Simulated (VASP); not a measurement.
# Mg4S3 (P1) in VASP: single point with PBEsol

Aim: the single point of Mg4S3 with PBEsol.

Everything below comes from runs of VASP 6.6.1. Logs are shortened: lines on timing, memory, paths and dates and some standing lists are left out, and cuts for length are marked.

## 1. The cell of the first run

The typed cell holds 7 atoms: a = 7.359 Å, b = 7.359 Å, c = 3.679 Å, α = 60.00°, β = 60.00°, γ = 60.00°.

## 2. Single point, PBEsol

INCAR

```
ALGO = Normal
EDIFF = 1E-6
ENCUT = 520
GGA = PS
GGA_COMPAT = False
ISIF = 2
ISMEAR = 0
LASPH = True
LCHARG = True
LELF = True
LREAL = False
LVHAR = True
LWAVE = False
NBANDS = 22
NELM = 120
PREC = Accurate
SIGMA = 0.1
```

KPOINTS

```
k-points
0
Gamma
  3 3 3
```

POSCAR

```
Mg4S3
1.0
    0.0000000000      5.2033000000      5.2033000000
    5.2033000000      0.0000000000      5.2033000000
    2.6016500000      2.6016500000      0.0000000000
Mg S
4 3
Direct
    0.0000000000      0.0000000000      0.0000000000
    0.0000000000      0.5000000000      0.0000000000
    0.5000000000      0.0000000000      0.0000000000
    0.5000000000      0.5000000000      0.0000000000
    0.1774501758      0.5147820614      0.3144218092
    0.7500000000      0.2500000000      0.5000000000
    0.7500000000      0.7500000000      0.5000000000
```

Potentials or basis: VASP PAW PBE potentials, release 64 (Mg, S).

On the command line:

```sh
> cat potpaw_PBE.64/Mg/POTCAR potpaw_PBE.64/S/POTCAR > POTCAR
> mpirun -np 1 vasp_std > vasp.out
```

OUTCAR:

```text
EDIFF = 1E-6
   ENCUT = 520
   GGA = PS
   ISIF = 2
   ISMEAR = 0
   LASPH = True
   LREAL = False
   NELM = 120
   PREC = Accurate

 ion  position               nearest neighbor table
   1  0.000  0.000  0.000-   6 2.60   7 2.60   6 2.60   5 2.92
   2  0.000  0.500  0.000-   5 2.16   5 2.20   7 2.60   6 2.60   7 2.60
   3  0.500  0.000  0.000-   7 2.60   6 2.60   7 2.60
   4  0.500  0.500  0.000-   5 2.03   6 2.60   6 2.60   7 2.60
   5  0.177  0.515  0.314-   4 2.03   2 2.16   2 2.20   7 2.64   1 2.92
   6  0.750  0.250  0.500-   1 2.60   3 2.60   4 2.60   1 2.60   2 2.60   4 2.60
   7  0.750  0.750  0.500-   2 2.60   3 2.60   4 2.60   1 2.60   2 2.60   3 2.60   5 2.64

  LATTYP: Found a base centered orthorhombic cell.
 ALAT       =     7.3585774291
 B/A-ratio  =     1.4142135624
 C/A-ratio  =     0.5000000000

  Lattice vectors:

 A1 = (  -2.6016500000,   2.6016500000,  -5.2033000000)
 A2 = (  -2.6016500000,   2.6016500000,   5.2033000000)
 A3 = (   2.6016500000,   2.6016500000,   0.0000000000)

Analysis of symmetry for initial positions (statically):
=====================================================================
 Subroutine PRICEL returns:
 Original cell was already a primitive cell.

 Routine SETGRP: Setting up the symmetry group for a
 base centered orthorhombic supercell.

 Subroutine GETGRP returns: Found  1 space group operations
 (whereof  1 operations were pure point group operations)
 out of a pool of  8 trial point group operations.

The static configuration has the point symmetry C_1 .

Analysis of symmetry for dynamics (positions and initial velocities):
=====================================================================
 Subroutine PRICEL returns:
 Original cell was already a primitive cell.

 Routine SETGRP: Setting up the symmetry group for a
 base centered orthorhombic supercell.

 Subroutine GETGRP returns: Found  1 space group operations
 (whereof  1 operations were pure point group operations)
 out of a pool of  8 trial point group operations.

The dynamic configuration has the point symmetry C_1 .

 Subroutine INISYM returns: Found  1 space group operations
 (whereof  1 operations are pure point group operations),
 and found     1 'primitive' translations

----------------------------------------------------------------------------------------

                                     Primitive cell

  volume of cell :     140.8759

[... 91 lines left out ...]
   IBRION =     -1    ionic relax: 0-MD 1-quasi-New 2-CG
   NFREE  =      0    steps in history (QN), initial steepest desc. (CG)
   ISIF   =      2    stress and relaxation
   ISYM   =      2    0-nonsym 1-usesym 2-fastsym
   POTIM  = 0.5000    time-step for ionic-motion
   TEBEG  =    0.0;   TEEND  =   0.0 temperature during run
   PSTRESS=    0.0 pullay stress
   NELECT =      26.0000    total number of electrons
   NUPDOWN=      -1.0000    fix difference up-down
   EMIN   =  10.00;   EMAX   =-10.00  energy-range for DOS
   EFERMI =   0.00;   METHOD = LEGACY
   ISMEAR =     0;   SIGMA  =   0.10  broadening in eV -4-tet -1-fermi 0-gaus
   EFERMI_NEDOS =   21; number of points for ismear=-14 and -15
   IALGO  =     38    algorithm
   IMIX   =      4    mixing-type and parameters
     AMIX     =   0.40;   BMIX     =  1.00
     AMIX_MAG =   1.60;   BMIX_MAG =  1.00
  volume/ion in A,a.u.               =      20.13       135.81
  Fermi-wavevector in a.u.,A,eV,Ry     =   0.932081  1.761378 11.820406  0.868775
  Thomas-Fermi vector in A             =   2.058642
   LORBIT       =      0    0 simple, 1 ext, 2 COOP (PROOUT), +10 PAW based schemes
   GGA     = PS    functional components
   LHFCALC =     F    Hartree Fock is set to
   AEXX    =    0.0000 exact exchange contribution
   IVDW    =     0    specifies the selected vdW correction
   LEPSILON=     F    determine dielectric tensor
   LRPA    =     F    only Hartree local field effects (RPA)
 non-spin polarized calculation
 Gauss-broadening in eV      SIGMA  =   0.10
  energy-cutoff  :      520.00
  volume of cell :      140.88
 maximum number of plane-waves:      3811
   NGX = 27   NGY = 27   NGZ = 13

 number of electron      25.9999999 magnetization

 Free energy of the ion-electron system (eV)
  ---------------------------------------------------
  ext. energy  EPLUGINS =         0.00000000
  ---------------------------------------------------
  free energy    TOTEN  =       -24.68746543 eV

  energy without entropy =      -24.68746543  energy(sigma->0) =      -24.68746543

 E-fermi :   4.9197     XC(G=0):  -9.1262

 val. band max:        4.4242984442   @ k =   0.3333   0.0000   0.3333
 cond. band min:       5.3949700563   @ k =   0.3333   0.0000   0.0000
 fundamental gap:      0.9706716121
 Fermi energy:         4.9196710450

 k-point     1 :       0.0000    0.0000    0.0000
  band No.  band energies     occupation
      1     -10.4439      2.00000
      2      -9.3227      2.00000
      3      -8.5750      2.00000
      4      -2.3673      2.00000
      5      -1.9666      2.00000
      6      -0.4053      2.00000
[... 339 lines left out ...]
     21       9.1888      0.00000
     22       9.6868      0.00000

------------------------ aborting loop because EDIFF is reached ----------------------------------------

  FORCE on cell =-STRESS in cart. coord.  units (eV):
  Direction    XX          YY          ZZ          XY          YZ          ZX
  --------------------------------------------------------------------------------------
  -------------------------------------------------------------------------------------
  Total        8.4790818      8.0262476      6.5378189     -1.5603603      5.3896603     -6.0411124
  in kB       96.4323629     91.2822917     74.3544333    -17.7459344     61.2964579    -68.7054044
  external PRESSURE =      87.3563626 kB  Pullay stress =       0.0000000 kB

 VOLUME and BASIS-vectors are now :
 -----------------------------------------------------------------------------
  energy-cutoff  :      520.00
  volume of cell :      140.88
      direct lattice vectors                 reciprocal lattice vectors
     0.000000000  5.203300000  5.203300000    -0.096092864  0.096092864  0.096092864
     5.203300000  0.000000000  5.203300000     0.096092864 -0.096092864  0.096092864
     2.601650000  2.601650000  0.000000000     0.192185728  0.192185728 -0.192185728

 POSITION                                       TOTAL-FORCE (eV/Angst)
 -----------------------------------------------------------------------------------
      0.00000      0.00000      0.00000        -0.425635      0.426586      0.421584
      2.60165      0.00000      2.60165         1.157553     -0.527387     -2.230700
      0.00000      2.60165      2.60165         0.158711     -0.158676     -0.653871
      2.60165      2.60165      5.20330        -2.219737      2.137923      4.321041
      3.49658      1.74134      3.60189        -0.721832      0.193451     -0.838305
      2.60165      5.20330      5.20330         0.346348     -0.327788      0.037449
      5.20330      5.20330      7.80495         1.704592     -1.744110     -1.057197
 -----------------------------------------------------------------------------------
    total drift:                               -0.000080      0.000123      0.000048

  FREE ENERGIE OF THE ION-ELECTRON SYSTEM (eV)
  ---------------------------------------------------
  free  energy   TOTEN  =       -24.6874654278 eV

  energy  without entropy=      -24.6874654278  energy(sigma->0) =      -24.68746543
```

stdout:

```text
POSCAR found type information on POSCAR MgS
 POSCAR found :  2 types and       7 ions
 scaLAPACK will be used
 -----------------------------------------------------------------------------
|                                                                             |
|                                                                             |
|     You enforced a specific xc type in the INCAR file but a different       |
|     I HOPE YOU KNOW WHAT YOU ARE DOING!                                     |
|                                                                             |
 -----------------------------------------------------------------------------

 LDA part: xc-table for (Slater+PW92), standard interpolation
 POSCAR, INCAR and KPOINTS ok, starting setup
 FFT: planning ... GRIDC
 FFT: planning ... GRID_SOFT
 FFT: planning ... GRID
 WAVECAR not read
 entering main loop
```

It took 49 s on 1 thread of Intel Xeon 8481C, shared host; peak memory 0.28 GiB.

Results:

- Free energy: -24.6875 eV
- Pressure: 8.7 GPa
- Largest force: 5.307 eV/Å
- Band gap on the k mesh: 0.97 eV

Forces on the atoms (eV/Å):
```
Mg  -0.426  0.427  0.422
Mg   1.158 -0.527 -2.231
Mg   0.159 -0.159 -0.654
Mg  -2.220  2.138  4.321
S   -0.722  0.193 -0.838
S    0.346 -0.328  0.037
S    1.705 -1.744 -1.057
```

Stress tensor (GPa, compression positive):
```
 9.64 -1.77 -6.87
-1.77  9.13  6.13
-6.87  6.13  7.44
```

Caveat: the k points lie up to 0.57 Å⁻¹ apart; the PAW data sets were made with another functional, which shifts forces and pressure a little. A k mesh can miss the band edges.
